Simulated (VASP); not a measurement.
## AlAs: single point with PBE

Crystal: AlAs.

```
CELL_PARAMETERS angstrom
0.00000 2.83040 2.83040
2.83040 0.00000 2.83040
2.83040 2.83040 0.00000
ATOMIC_POSITIONS crystal
As 0.75000 0.75000 0.75000
Al 0.00000 0.00000 0.00000
```

* Program: VASP 6.6.1
* Task: single point
* Functional: PBE
* Potentials or basis: VASP PAW PBE potentials, release 64 (As, Al)
* Cutoff: 500 eV
* k mesh: 8 × 8 × 8
* Occupations: gaussian, width 0.027 eV
* Spin: no spin polarisation

- Pressure: 2.8 GPa
- Band gap on the k mesh: 1.43 eV (least direct gap 2.06 eV)

Levels at points of the mesh, in eV from the valence-band top:
```csv
k point,band 1,band 2,band 3,band 4,band 5,band 6,band 7,band 8
"(0.00, 0.00, 0.00)",-11.86,0.00,0.00,0.00,2.06,4.29,4.29,4.29
"(0.50, 0.00, 0.00)",-10.44,-5.57,-0.83,-0.83,2.14,4.68,4.68,7.75
"(0.50, 0.50, 0.00)",-9.89,-5.43,-2.17,-2.17,1.43,2.29,10.34,10.34
```

Wall time 6.5 s on 1 thread of AMD EPYC 9R45 96-Core Processor (Zen 5) (shared host), peak memory 0.14 GiB.

A k mesh can miss the band edges.
